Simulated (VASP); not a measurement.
# La2O (P-1) in VASP: relaxation of cell and atoms with PBE

Aim: the relaxation of cell and atoms of La2O with PBE.

Program: VASP 6.6.1. These are calculated values, not measurements. Logs are shortened: lines on timing, memory, paths and dates and some standing lists are left out, and cuts for length are marked.

### Step 1. The cell of the first run

The typed cell holds 3 atoms: a = 3.932 Å, b = 4.023 Å, c = 5.818 Å, α = 85.00°, β = 75.17°, γ = 77.40°.

The cell was generated, and may not be a known phase.

### Step 2. Relaxation of cell and atoms, PBE

Input file INCAR:

```
PREC     = Accurate       # precision mode
ENCUT    = 600            # plane-wave cutoff, eV
EDIFF    = 1E-6           # SCF threshold, eV
ISMEAR   = 0              # smearing method
SIGMA    = 0.2            # smearing width, eV
LREAL    = F              # projectors in reciprocal space
LASPH    = T              # aspherical terms in the spheres
NELM     = 60             # most SCF steps
ALGO     = Normal         # electronic algorithm
ISIF     = 3              # what is computed and relaxed
LWAVE    = F              # write WAVECAR
LCHARG   = F              # write CHGCAR
GGA      = PE             # functional
IBRION   = 2              # ionic algorithm
NSW      = 36             # ionic steps
EDIFFG   = -0.08          # ionic threshold
```

Input file KPOINTS:

```
Automatic mesh
0
Gamma
  5 5 4
```

Input file POSCAR:

```
La2O
1.0
    3.9322780000      0.0000000000      0.0000000000
    0.8776896300      3.9261420900      0.0000000000
    1.4889426400      0.1867764000      5.6215555000
La O
2 1
Direct
    0.5000000000      0.5000000000      0.5000000000
    0.5000000000      0.0000000000      0.0000000000
    0.5000000000      0.0000000000      0.5000000000
```

Potentials or basis: VASP PAW PBE potentials, release 64 (La, O).

The run is started by

```sh
$ cat potpaw_PBE.64/La/POTCAR potpaw_PBE.64/O/POTCAR > POTCAR
$ mpirun -np 1 vasp_std > vasp.out
```

OUTCAR:

```text
PREC = Accurate
   ENCUT = 600
   EDIFF = 1E-6
   ISMEAR = 0
   LREAL = F
   LASPH = T
   NELM = 60
   ISIF = 3
   GGA = PE
   IBRION = 2
   NSW = 36
   EDIFFG = -0.08

 ion  position               nearest neighbor table
   1  0.500  0.500  0.500-   3 2.01   3 2.01   2 3.39   2 3.39   2 3.68   2 3.68
   2  0.500  0.000  0.000-   1 3.39   1 3.39   1 3.68   1 3.68
   3  0.500  0.000  0.500-   1 2.01   1 2.01

  LATTYP: Found a triclinic cell.
 ALAT       =     7.8119398929
 B/A-ratio  =     0.9417068292
 C/A-ratio  =     1.0259190360
 COS(alpha) =     0.0065714167
 COS(beta)  =     0.5932779232
 COS(gamma) =     0.7865132858

  Lattice vectors:

 A1 = (  -5.4212206400,  -0.1867764000,  -5.6215555000)
 A2 = (  -2.3666322700,  -4.1129184900,  -5.6215555000)
 A3 = (  -6.9868663700,   3.9261420900,   0.0000000000)

Analysis of symmetry for initial positions (statically):
=====================================================================
 Subroutine PRICEL returns:
 Original cell was already a primitive cell.

 Routine SETGRP: Setting up the symmetry group for a
 triclinic supercell.

 Subroutine GETGRP returns: Found  2 space group operations
 (whereof  2 operations were pure point group operations)
 out of a pool of  2 trial point group operations.

The static configuration has the point symmetry S_2 .

Analysis of symmetry for dynamics (positions and initial velocities):
=====================================================================
 Subroutine PRICEL returns:
 Original cell was already a primitive cell.

 Routine SETGRP: Setting up the symmetry group for a
 triclinic supercell.

 Subroutine GETGRP returns: Found  2 space group operations
 (whereof  2 operations were pure point group operations)
 out of a pool of  2 trial point group operations.

The dynamic configuration has the point symmetry S_2 .

 Subroutine INISYM returns: Found  2 space group operations
 (whereof  2 operations are pure point group operations),
 and found     1 'primitive' translations

----------------------------------------------------------------------------------------

                                     Primitive cell

  volume of cell :      86.7894

  direct lattice vectors                    reciprocal lattice vectors
     3.932278000  0.000000000  0.000000000     0.254305520 -0.056850036 -0.065467305
     0.877689630  3.926142090  0.000000000     0.000000000  0.254702957 -0.008462516
     1.488942640  0.186776400  5.621555500     0.000000000  0.000000000  0.177886708

  length of vectors
     3.932278000  4.023049937  5.818395127     0.268680464  0.254843502  0.177886708

  position of ions in fractional coordinates (direct lattice)
     0.500000000  0.500000000  0.500000000
     0.500000000  0.000000000  0.000000000
     0.500000000  0.000000000  0.500000000

  ion indices of the primitive-cell ions
   primitive index   ion index
                 1           1
                 2           2
                 3           3

----------------------------------------------------------------------------------------

 KPOINTS: Automatic mesh

Automatic generation of k-mesh.
 Grid dimensions read from file:
 generate k-points for:    5    5    4

 Generating k-lattice:

  Cartesian coordinates                     Fractional coordinates (reciprocal lattice)
     0.050861104 -0.011370007 -0.013093461     0.200000000  0.000000000  0.000000000
     0.000000000  0.050940591 -0.001692503     0.000000000  0.200000000  0.000000000
     0.000000000  0.000000000  0.044471677     0.000000000  0.000000000  0.250000000

  Length of vectors
     0.053736093  0.050968700  0.044471677

  Shift w.r.t. Gamma in fractional coordinates (k-lattice)
     0.000000000  0.000000000  0.000000000

 Subroutine IBZKPT returns following result:
 ===========================================

 Found     51 irreducible k-points:

 Following reciprocal coordinates:
            Coordinates               Weight
  0.000000  0.000000  0.000000      1.000000
  0.200000  0.000000 -0.000000      2.000000
  0.400000  0.000000  0.000000      2.000000
  0.000000  0.200000 -0.000000      2.000000
  0.200000  0.200000 -0.000000      2.000000
  0.400000  0.200000  0.000000      2.000000
[... 16 lines left out ...]
 -0.200000  0.200000  0.250000      2.000000
  0.000000  0.400000  0.250000      2.000000
 [... further k-points ...]
   k-points           NKPTS =     51   k-points in BZ     NKDIM =     51   number of bands    NBANDS=     18
   number of dos      NEDOS =    301   number of ions     NIONS =      3
   total plane-waves  NPLWV =  49152
   dimension x,y,z NGX =    32 NGY =   32 NGZ =   48
   dimension x,y,z NGXF=    64 NGYF=   64 NGZF=   96
   ions per type =               2   1
   NGX,Y,Z   is equivalent  to a cutoff of  13.53, 13.22, 13.71 a.u.
   NGXF,Y,Z  is equivalent  to a cutoff of  27.06, 26.45, 27.43 a.u.
 SYSTEM =  unknown system
   PREC   = accura    normal or accurate (medium, high low for compatibility)
   ISTART =      0    job   : 0-new  1-cont  2-samecut
   ICHARG =      2    charge: 1-file 2-atom 10-const
   ISPIN  =      1    spin polarized calculation?
   LNONCOLLINEAR =      F non collinear calculations
   LSORBIT =      F    spin-orbit coupling
   LASPH  =      T    aspherical Exc in radial PAW
   ENCUT  =  600.0 eV  44.10 Ry    6.64 a.u.   7.85  8.04 11.62*2*pi/ulx,y,z
   NELM   =     60;   NELMIN=  2; NELMDL= -5     # of ELM steps
   EDIFF  = 0.1E-05   stopping-criterion for ELM
   LREAL  =      F    real-space projection
   EDIFFG = -.8E-01   stopping-criterion for IOM
   NSW    =     36    number of steps for IOM
   IBRION =      2    ionic relax: 0-MD 1-quasi-New 2-CG
   NFREE  =      1    steps in history (QN), initial steepest desc. (CG)
   ISIF   =      3    stress and relaxation
   ISYM   =      2    0-nonsym 1-usesym 2-fastsym
   POTIM  = 0.5000    time-step for ionic-motion
   TEBEG  =    0.0;   TEEND  =   0.0 temperature during run
   PSTRESS=    0.0 pullay stress
   NELECT =      28.0000    total number of electrons
   NUPDOWN=      -1.0000    fix difference up-down
   EMIN   =  10.00;   EMAX   =-10.00  energy-range for DOS
   EFERMI =   0.00;   METHOD = LEGACY
   ISMEAR =     0;   SIGMA  =   0.20  broadening in eV -4-tet -1-fermi 0-gaus
   EFERMI_NEDOS =   21; number of points for ismear=-14 and -15
   IALGO  =     38    algorithm
   IMIX   =      4    mixing-type and parameters
     AMIX     =   0.40;   BMIX     =  1.00
     AMIX_MAG =   1.60;   BMIX_MAG =  1.00
  volume/ion in A,a.u.               =      28.93       195.23
  Fermi-wavevector in a.u.,A,eV,Ry     =   1.122807  2.121798 17.152817  1.260696
  Thomas-Fermi vector in A             =   2.259470
   LORBIT       =      0    0 simple, 1 ext, 2 COOP (PROOUT), +10 PAW based schemes
   GGA     = PE    functional components
   LHFCALC =     F    Hartree Fock is set to
   AEXX    =    0.0000 exact exchange contribution
   IVDW    =     0    specifies the selected vdW correction
   LEPSILON=     F    determine dielectric tensor
   LRPA    =     F    only Hartree local field effects (RPA)
 conjugate gradient relaxation of ions
 non-spin polarized calculation
 Gauss-broadening in eV      SIGMA  =   0.20
  energy-cutoff  :      600.00
  volume of cell :       86.79
 maximum number of plane-waves:      2914
   NGX = 15   NGY = 17   NGZ = 23

--------------------------------------- Ionic step        1  -------------------------------------------

 number of electron      28.0000003 magnetization

 Free energy of the ion-electron system (eV)
  ---------------------------------------------------
  ext. energy  EPLUGINS =         0.00000000
  ---------------------------------------------------
  free energy    TOTEN  =       -17.72172223 eV

  energy without entropy =      -17.65425918  energy(sigma->0) =      -17.68799071

------------------------ aborting loop because EDIFF is reached ----------------------------------------

  FORCE on cell =-STRESS in cart. coord.  units (eV):
  Direction    XX          YY          ZZ          XY          YZ          ZX
  --------------------------------------------------------------------------------------
  -------------------------------------------------------------------------------------
  Total        0.3523659     18.1632675      1.2770067      4.3518337     -1.3937933      0.0309105
  in kB        6.5048573    335.3033040     23.5742029     80.3370986    -25.7301447      0.5706246
  external PRESSURE =     121.7941214 kB  Pullay stress =       0.0000000 kB
[... 92 lines left out ...]
  FREE ENERGIE OF THE ION-ELECTRON SYSTEM (eV)
  ---------------------------------------------------
  free  energy   TOTEN  =       -18.7374346466 eV

  energy  without entropy=      -18.6588454571  energy(sigma->0) =      -18.69814005

 E-fermi :   8.3717     XC(G=0):  -9.9379

 val. band max:        8.3571175898   @ k =  -0.4000   0.4000   0.5000
 cond. band min:       8.3782356313   @ k =   0.2000   0.4000   0.0000
 fundamental gap:      0.0211180415
 Fermi energy:         8.3717127859

 k-point     1 :       0.0000    0.0000    0.0000
  band No.  band energies     occupation
      1     -24.6009      2.00000
      2     -24.2444      2.00000
      3     -10.3695      2.00000
      4      -9.1069      2.00000
      5      -8.4765      2.00000
      6      -7.9358      2.00000
[... 10 lines left out ...]
     17       9.7380      0.00000
     18       9.9811      0.00000
[... 466 lines left out ...]
      2     -24.2773      2.00000
      3     -11.5503      2.00000
      4      -8.8084      2.00000
      5      -8.1748      2.00000
      6      -8.0929      2.00000
[... 10 lines left out ...]
     17       9.8552      0.00000
     18       9.9567      0.00000

 [... further k-points ...]

 E-fermi :  10.9136     XC(G=0): -11.0374

 val. band max:       10.9103772535   @ k =  -0.2000   0.4000   0.5000
 cond. band min:      10.9148490997   @ k =   0.0000   0.4000   0.2500
 fundamental gap:      0.0044718463
 Fermi energy:        10.9136007509

 k-point     1 :       0.0000    0.0000    0.0000
  band No.  band energies     occupation
      1     -21.7816      2.00000
      2     -21.0877      2.00000
      3      -8.2642      2.00000
      4      -6.6806      2.00000
      5      -5.3651      2.00000
      6      -5.1527      2.00000
[... 10 lines left out ...]
     17      12.4308      0.00000
     18      12.9023      0.00000
[... 466 lines left out ...]
      2     -21.2565      2.00000
      3      -9.7926      2.00000
      4      -6.2140      2.00000
      5      -5.0786      2.00000
      6      -4.6331      2.00000
[... 10 lines left out ...]
     17      12.7536      0.00000
     18      12.9442      0.00000

 [... further k-points ...]

[... ionic steps 4 to 25 ...]

--------------------------------------- Ionic step       26  -------------------------------------------

 number of electron      28.0000002 magnetization

------------------------ aborting loop because EDIFF is reached ----------------------------------------

  FORCE on cell =-STRESS in cart. coord.  units (eV):
  Direction    XX          YY          ZZ          XY          YZ          ZX
  --------------------------------------------------------------------------------------
  -------------------------------------------------------------------------------------
  Total       -0.2328685      0.0016137     -0.4144082     -0.0117318      0.1282921      0.1837282
  in kB       -5.3487683      0.0370640     -9.5185602     -0.2694674      2.9467461      4.2200609
  external PRESSURE =      -4.9434215 kB  Pullay stress =       0.0000000 kB
[... 59 lines left out ...]
  energy  without entropy=      -20.2303239599  energy(sigma->0) =      -20.25705975

--------------------------------------- Ionic step       28  -------------------------------------------

 number of electron      28.0000002 magnetization

 Free energy of the ion-electron system (eV)
  ---------------------------------------------------
  ext. energy  EPLUGINS =         0.00000000
  ---------------------------------------------------
  free energy    TOTEN  =       -20.28626165 eV

  energy without entropy =      -20.23346446  energy(sigma->0) =      -20.25986305

 E-fermi :   9.3991     XC(G=0): -10.4054

 val. band max:        9.3682167114   @ k =  -0.4000  -0.4000   0.2500
 cond. band min:       9.4287263874   @ k =   0.4000   0.2000   0.5000
 fundamental gap:      0.0605096760
 Fermi energy:         9.3991263019

 k-point     1 :       0.0000    0.0000    0.0000
  band No.  band energies     occupation
      1     -23.4420      2.00000
      2     -22.9877      2.00000
      3      -9.4270      2.00000
      4      -7.9541      2.00000
      5      -7.1151      2.00000
      6      -6.9282      2.00000
[... 10 lines left out ...]
     17      10.8933      0.00000
     18      11.0439      0.00000
[... 466 lines left out ...]
      2     -23.0390      2.00000
      3     -10.5795      2.00000
      4      -7.6667      2.00000
      5      -6.8308      2.00000
      6      -6.6548      2.00000
[... 10 lines left out ...]
     17      10.8627      0.00000
     18      11.1869      0.00000

 [... further k-points ...]

------------------------ aborting loop because EDIFF is reached ----------------------------------------

  FORCE on cell =-STRESS in cart. coord.  units (eV):
  Direction    XX          YY          ZZ          XY          YZ          ZX
  --------------------------------------------------------------------------------------
  -------------------------------------------------------------------------------------
  Total       -0.0735614      0.0395870     -0.2136578      0.0311733      0.0827435      0.0958530
  in kB       -1.6975942      0.9135585     -4.9306312      0.7193926      1.9094913      2.2120232
  external PRESSURE =      -1.9048890 kB  Pullay stress =       0.0000000 kB
[... 18 lines left out ...]
  FREE ENERGIE OF THE ION-ELECTRON SYSTEM (eV)
  ---------------------------------------------------
  free  energy   TOTEN  =       -20.2862616462 eV

  energy  without entropy=      -20.2334644588  energy(sigma->0) =      -20.25986305

 reached required accuracy - stopping structural energy minimisation
```

Run time: 32 min. Hardware: 1 thread of Intel Xeon Platinum 8488C (Sapphire Rapids), shared host; peak memory 0.32 GiB.

What came out:

```
Free energy                           : -20.2863 eV
Relaxed volume                        : 23.14 Å³/atom
Relaxed cell                          : a = 3.697 Å, b = 5.127 Å, c = 5.042 Å, α = 89.84°, β = 89.91°, γ = 46.61°
Space group after relaxing (to 0.1 Å) : Cmmm (No. 65)
Energy gained by relaxing             : 854.8 meV/atom
Ionic steps                           : 28
Pressure after relaxing               : -0.2 GPa
Band gap on the k mesh                : zero (bands 14 and 15 overlap by 1.76 eV)
```

Step by step:
| step | energy change (eV) | largest force (eV/Å) | pressure (GPa) | volume (Å³) |
| --- | --- | --- | --- | --- |
| 1 | 0.0000 | 0.0000 | 12.18 | 86.79 |
| 2 | 0.0803 | 0.0000 | -10.11 | 114.61 |
| 3 | -1.0157 | 0.0000 | -3.07 | 98.72 |
| 4 | -1.0216 | 0.0000 | -2.48 | 98.00 |
| 5 | -1.0222 | 0.0000 | -2.23 | 97.69 |
| 6 | -1.1826 | 0.0000 | -1.71 | 92.93 |
| 7 | -1.4721 | 0.0000 | 3.44 | 78.70 |
| 8 | -1.5276 | 0.0000 | 2.71 | 78.37 |
| 9 | -1.5309 | 0.0000 | 2.59 | 78.12 |
| 10 | -1.5787 | 0.0000 | 0.61 | 80.04 |
| 11 | -1.5996 | 0.0000 | -1.77 | 82.69 |
| 12 | -1.6457 | 0.0000 | -1.97 | 82.72 |
| 13 | -1.7667 | 0.0000 | -2.44 | 82.61 |
| 14 | -2.0189 | 0.0000 | -3.17 | 81.52 |
| 15 | -1.7851 | 0.0000 | -2.80 | 75.59 |
| 16 | -2.1125 | 0.0000 | -3.42 | 80.44 |
| 17 | -2.1820 | 0.0000 | -3.13 | 78.91 |
| 18 | -2.2486 | 0.0000 | -2.49 | 76.55 |
| 19 | -2.1893 | 0.0000 | -0.29 | 71.55 |
| 20 | -2.2607 | 0.0000 | -1.99 | 75.18 |
| 21 | -2.3337 | 0.0000 | -1.33 | 73.75 |
| 22 | -2.4875 | 0.0000 | 1.24 | 69.42 |
| 23 | -2.2216 | 0.0000 | 12.47 | 60.64 |
| 24 | -2.5106 | 0.0000 | 2.72 | 67.63 |
| 25 | -2.5584 | 0.0000 | 0.33 | 69.15 |
| 26 | -2.5621 | 0.0000 | -0.49 | 69.75 |
| 27 | -2.5621 | 0.0000 | -0.41 | 69.71 |
| 28 | -2.5645 | 0.0000 | -0.19 | 69.43 |

Final structure:
```
CELL_PARAMETERS angstrom
3.45199 1.21323 -0.52552
2.05989 4.67237 -0.45564
0.69980 0.19321 4.98910
ATOMIC_POSITIONS crystal
La 0.50000 0.50000 0.50000
La 0.50000 0.00000 0.00000
O 0.50000 0.00000 0.50000
```

Levels at points of the mesh, in eV from the Fermi level:
```csv
k point,band 12,band 13,band 14,band 15,band 16,band 17
"(0.00, 0.00, 0.00)",-3.54,-2.83,-1.78,1.02,1.38,1.49
"(0.00, 0.00, 0.50)",-3.91,-1.34,-0.82,-0.62,1.16,1.82
```

Caveat: the volume moved by over 15 % at a fixed basis, so the end points are rough; spin-orbit coupling is left out, which moves the levels of the heavy elements.

The gap in the log of VASP goes by the Fermi energy; the results here count the filled bands.